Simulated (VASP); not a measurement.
# Al2Cu (I4/mcm) in VASP: single point with PBE

Aim: the single point of Al2Cu with PBE.

Program: VASP 6.6.1. These are calculated values, not measurements. Logs are shortened: lines on timing, memory, paths and dates and some standing lists are left out, and cuts for length are marked.

### Step 1. The cell of the first run

Symmetry: I4/mcm, No. 140, tetragonal system. The conventional cell has a = 6.067 Å, b = 6.067 Å, c = 4.877 Å, α = 90.00°, β = 90.00°, γ = 90.00°. Al (site symmetry m2m) has 4 Cu at 2.59 Å and 11 Al at 2.71 to 3.23 Å within 3.4 Å. Cu (site symmetry 422) has 2 Cu at 2.44 Å and 8 Al at 2.59 Å within 3.2 Å.

### Step 2. Single point, PBE

POSCAR reads:

```
Al2Cu
1.0
    0.0000000000      0.0000000000      4.8770000000
   -3.0335000000      3.0335000000      2.4385000000
   -3.0335000000     -3.0335000000      2.4385000000
Al Cu
4 2
Direct
    0.1581000000      0.5000000000      0.1838000000
    0.3419000000      0.8162000000      0.5000000000
    0.8419000000      0.5000000000      0.8162000000
    0.6581000000      0.1838000000      0.5000000000
    0.2500000000      0.0000000000      0.0000000000
    0.7500000000      0.0000000000      0.0000000000
```

INCAR.step1 reads:

```
PREC = Accurate
ENCUT = 520
EDIFF = 1E-6
ISMEAR = 0
SIGMA = 0.05
LREAL = F
LASPH = T
NELM = 60
ALGO = Fast
ISIF = 2
LWAVE = F
LCHARG = T
LMAXMIX = 4
GGA = PE
NBANDS = 26
```

KPOINTS.step1 reads:

```
Automatic mesh
0
Gamma
  10 10 10
```

INCAR.step2 reads:

```
PREC = Accurate
ENCUT = 520
EDIFF = 1E-6
ISMEAR = -5
SIGMA = 0.05
LREAL = F
LASPH = T
NELM = 60
ALGO = Fast
ISIF = 2
LWAVE = F
LCHARG = F
LMAXMIX = 4
GGA = PE
LORBIT = 11
NEDOS = 2001
ICHARG = 11
```

KPOINTS.step2 reads:

```
Automatic mesh
0
Gamma
  15 15 15
```

Potentials or basis: VASP PAW PBE potentials, release 64 (Al, Cu).

The run is started by

```sh
> cat potpaw_PBE.64/Al/POTCAR potpaw_PBE.64/Cu/POTCAR > POTCAR
> cp INCAR.step1 INCAR
> cp KPOINTS.step1 KPOINTS
> mpirun -np 1 vasp_std > vasp.out
> cp INCAR.step2 INCAR
> cp KPOINTS.step2 KPOINTS
> mpirun -np 1 vasp_std > vasp.out
```

OUTCAR:

```text
PREC = Accurate
   ENCUT = 520
   EDIFF = 1E-6
   ISMEAR = -5
   LREAL = F
   LASPH = T
   NELM = 60
   ISIF = 2
   GGA = PE
   LORBIT = 11
   ICHARG = 11

 ion  position               nearest neighbor table
   1  0.158  0.500  0.184-   6 2.59   5 2.59   6 2.59   5 2.59   3 2.71   3 2.90   3 2.90   2 3.10
                             4 3.10   4 3.10   2 3.10   2 3.23   4 3.23   4 3.23   2 3.23
   2  0.342  0.816  0.500-   5 2.59   6 2.59   5 2.59   6 2.59   4 2.71   4 2.90   4 2.90   1 3.10
                             3 3.10   3 3.10   1 3.10   3 3.23   1 3.23   1 3.23   3 3.23
   3  0.842  0.500  0.816-   6 2.59   5 2.59   5 2.59   6 2.59   1 2.71   1 2.90   1 2.90   4 3.10
                             2 3.10   2 3.10   4 3.10   2 3.23   2 3.23   4 3.23   4 3.23
   4  0.658  0.184  0.500-   5 2.59   6 2.59   6 2.59   5 2.59   2 2.71   2 2.90   2 2.90   3 3.10
                             1 3.10   1 3.10   3 3.10   3 3.23   1 3.23   3 3.23   1 3.23
   5  0.250  0.000  0.000-   6 2.44   6 2.44   1 2.59   2 2.59   4 2.59   3 2.59   3 2.59   1 2.59
                             4 2.59   2 2.59
   6  0.750  0.000  0.000-   5 2.44   5 2.44   2 2.59   1 2.59   3 2.59   4 2.59   1 2.59   3 2.59
                             4 2.59   2 2.59

  LATTYP: Found a body centered tetragonal cell.
 ALAT       =     6.0670000000
 C/A-ratio  =     0.8038569309

  Lattice vectors:

 A1 = (  -3.0335000000,   3.0335000000,  -2.4385000000)
 A2 = (   3.0335000000,  -3.0335000000,  -2.4385000000)
 A3 = (  -3.0335000000,  -3.0335000000,   2.4385000000)

Analysis of symmetry for initial positions (statically):
=====================================================================
 Subroutine PRICEL returns:
 Original cell was already a primitive cell.

 Routine SETGRP: Setting up the symmetry group for a
 body centered tetragonal supercell.

 Subroutine GETGRP returns: Found 16 space group operations
 (whereof  8 operations were pure point group operations)
 out of a pool of 16 trial point group operations.

The static configuration has the point symmetry C_4h.
 The point group associated with its full space group is D_4h.

Analysis of symmetry for dynamics (positions and initial velocities):
=====================================================================
 Subroutine PRICEL returns:
 Original cell was already a primitive cell.

 Routine SETGRP: Setting up the symmetry group for a
 body centered tetragonal supercell.

 Subroutine GETGRP returns: Found 16 space group operations
 (whereof  8 operations were pure point group operations)
 out of a pool of 16 trial point group operations.

The dynamic configuration has the point symmetry C_4h.
 The point group associated with its full space group is D_4h.

 Subroutine INISYM returns: Found 16 space group operations
 (whereof  8 operations are pure point group operations),
 and found     1 'primitive' translations

----------------------------------------------------------------------------------------

                                     Primitive cell

  volume of cell :      89.7575

  direct lattice vectors                    reciprocal lattice vectors
     0.000000000  0.000000000  4.877000000     0.164826108  0.000000000  0.205044084
    -3.033500000  3.033500000  2.438500000    -0.164826108  0.164826108  0.000000000
    -3.033500000 -3.033500000  2.438500000    -0.164826108 -0.164826108  0.000000000

  length of vectors
     4.877000000  4.934625290  4.934625290     0.263079309  0.233099318  0.233099318

  position of ions in fractional coordinates (direct lattice)
     0.158100000  0.500000000  0.183800000
     0.341900000  0.816200000  0.500000000
     0.841900000  0.500000000  0.816200000
     0.658100000  0.183800000  0.500000000
     0.250000000  0.000000000  0.000000000
     0.750000000  0.000000000  0.000000000

  ion indices of the primitive-cell ions
   primitive index   ion index
                 1           1
                 2           2
                 3           3
                 4           4
                 5           5
                 6           6

----------------------------------------------------------------------------------------

 KPOINTS: Automatic mesh

Automatic generation of k-mesh.
 Grid dimensions read from file:
 generate k-points for:   15   15   15

 Generating k-lattice:

  Cartesian coordinates                     Fractional coordinates (reciprocal lattice)
     0.010988407  0.000000000  0.013669606     0.066666667  0.000000000  0.000000000
    -0.010988407  0.010988407  0.000000000     0.000000000  0.066666667  0.000000000
    -0.010988407 -0.010988407  0.000000000     0.000000000  0.000000000  0.066666667

  Length of vectors
     0.017538621  0.015539955  0.015539955

  Shift w.r.t. Gamma in fractional coordinates (k-lattice)
     0.000000000  0.000000000  0.000000000

 TETIRR: Found   2281 inequivalent tetrahedra from    20250

 Subroutine IBZKPT returns following result:
 ===========================================

 Found    288 irreducible k-points:

 Following reciprocal coordinates:
            Coordinates               Weight
  0.000000  0.000000  0.000000      1.000000
  0.066667 -0.000000 -0.000000      8.000000
  0.133333  0.000000  0.000000      8.000000
  0.200000 -0.000000 -0.000000      8.000000
  0.266667  0.000000  0.000000      8.000000
  0.333333  0.000000  0.000000      8.000000
[... 16 lines left out ...]
  0.000000  0.133333  0.000000      4.000000
  0.266667  0.133333 -0.000000      8.000000
 [... further k-points ...]
   k-points           NKPTS =    288   k-points in BZ     NKDIM =    288   number of bands    NBANDS=     21
   number of dos      NEDOS =   2001   number of ions     NIONS =      6
   total plane-waves  NPLWV =  57600
   dimension x,y,z NGX =    36 NGY =   40 NGZ =   40
   dimension x,y,z NGXF=    72 NGYF=   80 NGZF=   80
   ions per type =               4   2
   NGX,Y,Z   is equivalent  to a cutoff of  12.27, 13.48, 13.48 a.u.
   NGXF,Y,Z  is equivalent  to a cutoff of  24.54, 26.95, 26.95 a.u.
 SYSTEM =  unknown system
   PREC   = accura    normal or accurate (medium, high low for compatibility)
   ISTART =      0    job   : 0-new  1-cont  2-samecut
   ICHARG =     11    charge: 1-file 2-atom 10-const
   ISPIN  =      1    spin polarized calculation?
   LNONCOLLINEAR =      F non collinear calculations
   LSORBIT =      F    spin-orbit coupling
   LASPH  =      T    aspherical Exc in radial PAW
   ENCUT  =  520.0 eV  38.22 Ry    6.18 a.u.   9.07  9.18  9.18*2*pi/ulx,y,z
   NELM   =     60;   NELMIN=  2; NELMDL=  0     # of ELM steps
   EDIFF  = 0.1E-05   stopping-criterion for ELM
   LREAL  =      F    real-space projection
   EDIFFG = 0.1E-04   stopping-criterion for IOM
   NSW    =      0    number of steps for IOM
   IBRION =     -1    ionic relax: 0-MD 1-quasi-New 2-CG
   NFREE  =      0    steps in history (QN), initial steepest desc. (CG)
   ISIF   =      2    stress and relaxation
   ISYM   =      2    0-nonsym 1-usesym 2-fastsym
   POTIM  = 0.5000    time-step for ionic-motion
   TEBEG  =    0.0;   TEEND  =   0.0 temperature during run
   PSTRESS=    0.0 pullay stress
   NELECT =      34.0000    total number of electrons
   NUPDOWN=      -1.0000    fix difference up-down
   EMIN   =  10.00;   EMAX   =-10.00  energy-range for DOS
   EFERMI =   0.00;   METHOD = LEGACY
   ISMEAR =    -5;   SIGMA  =   0.05  broadening in eV -4-tet -1-fermi 0-gaus
   EFERMI_NEDOS =   21; number of points for ismear=-14 and -15
   IALGO  =     68    algorithm
   IMIX   =      4    mixing-type and parameters
     AMIX     =   0.40;   BMIX     =  1.00
     AMIX_MAG =   1.60;   BMIX_MAG =  1.00
  volume/ion in A,a.u.               =      14.96       100.95
  Fermi-wavevector in a.u.,A,eV,Ry     =   1.184525  2.238428 19.090326  1.403099
  Thomas-Fermi vector in A             =   2.320737
   LORBIT       =     11    0 simple, 1 ext, 2 COOP (PROOUT), +10 PAW based schemes
   GGA     = PE    functional components
   LHFCALC =     F    Hartree Fock is set to
   AEXX    =    0.0000 exact exchange contribution
   IVDW    =     0    specifies the selected vdW correction
   LEPSILON=     F    determine dielectric tensor
   LRPA    =     F    only Hartree local field effects (RPA)
 non-spin polarized calculation
 RMM-DIIS sequential band-by-band and
 Fermi weights with tetrahedron method with Bloechl corrections
  energy-cutoff  :      520.00
  volume of cell :       89.76
 maximum number of plane-waves:      2441

 number of electron      33.9999978 magnetization

 Free energy of the ion-electron system (eV)
  ---------------------------------------------------
  ext. energy  EPLUGINS =         0.00000000
  ---------------------------------------------------
  free energy    TOTEN  =       -23.37864389 eV

  energy without entropy =      -23.37864389  energy(sigma->0) =      -23.37864389

 E-fermi :   7.8988     XC(G=0): -10.8409

 val. band max:        8.0963901494   @ k =  -0.3333   0.3333   0.3333
 cond. band min:       7.7674504790   @ k =  -0.2000   0.2000   0.2000
 fundamental gap:     -0.3289396703
 Fermi energy:         7.8988017876

 k-point     1 :       0.0000    0.0000    0.0000
  band No.  band energies     occupation
      1      -2.7869      2.00000
      2       2.6550      2.00000
      3       2.8655      2.00000
      4       2.8655      2.00000
      5       2.8899      2.00000
      6       3.7679      2.00000
[... 13 lines left out ...]
     20       7.9683      0.00000
     21       9.3450      0.00000
[... 529 lines left out ...]
 k-point    24 :       0.2667    0.1333   -0.0000
  band No.  band energies     occupation
      1      -2.1929      2.00000
      2       2.5373      2.00000
      3       2.6440      2.00000
      4       2.6884      2.00000
      5       3.1677      2.00000
      6       3.5233      2.00000
[... 13 lines left out ...]
     20      10.5117      0.00000
     21      11.0899      0.00000

 [... further k-points ...]

------------------------ aborting loop because EDIFF is reached ----------------------------------------

  FORCE on cell =-STRESS in cart. coord.  units (eV):
  Direction    XX          YY          ZZ          XY          YZ          ZX
  --------------------------------------------------------------------------------------
  -------------------------------------------------------------------------------------
  Total       -0.6631892     -0.6631892     -0.7783363      0.0000000      0.0000000      0.0000000
  in kB      -11.8379713    -11.8379713    -13.8933537      0.0000000      0.0000000      0.0000000
  external PRESSURE =     -12.5230988 kB  Pullay stress =       0.0000000 kB

 VOLUME and BASIS-vectors are now :
 -----------------------------------------------------------------------------
  energy-cutoff  :      520.00
  volume of cell :       89.76
      direct lattice vectors                 reciprocal lattice vectors
     0.000000000  0.000000000  4.877000000     0.164826108  0.000000000  0.205044084
    -3.033500000  3.033500000  2.438500000    -0.164826108  0.164826108  0.000000000
    -3.033500000 -3.033500000  2.438500000    -0.164826108 -0.164826108  0.000000000

 POSITION                                       TOTAL-FORCE (eV/Angst)
 -----------------------------------------------------------------------------------
     -2.07431      0.95919      2.43850         0.008514      0.008514     -0.000000
     -3.99269      0.95919      4.87700        -0.008514      0.008514      0.000000
     -3.99269     -0.95919      7.31550        -0.008514     -0.008514     -0.000000
     -2.07431     -0.95919      4.87700         0.008514     -0.008514      0.000000
      0.00000      0.00000      1.21925        -0.000000     -0.000000     -0.000000
      0.00000      0.00000      3.65775        -0.000000     -0.000000     -0.000000
 -----------------------------------------------------------------------------------
    total drift:                               -0.000000     -0.000000      0.000000

  FREE ENERGIE OF THE ION-ELECTRON SYSTEM (eV)
  ---------------------------------------------------
  free  energy   TOTEN  =       -23.3786438862 eV

  energy  without entropy=      -23.3786438862  energy(sigma->0) =      -23.37864389

 total charge

# of ion       s       p       d       tot
------------------------------------------
    1        0.421   0.336   0.000   0.757
    2        0.421   0.336   0.000   0.757
    3        0.421   0.336   0.000   0.757
    4        0.421   0.336   0.000   0.757
    5        0.491   0.511   9.117  10.119
    6        0.491   0.511   9.117  10.119
--------------------------------------------------
tot          2.665   2.366  18.234  23.265
```

Run time: 4.7 min. Hardware: 1 thread of Intel Xeon 6975P-C (Granite Rapids), shared host; peak memory 0.59 GiB.

What came out:

```
Valence electrons inside the program's atomic spheres : Al 0.76; Cu 10.12
```
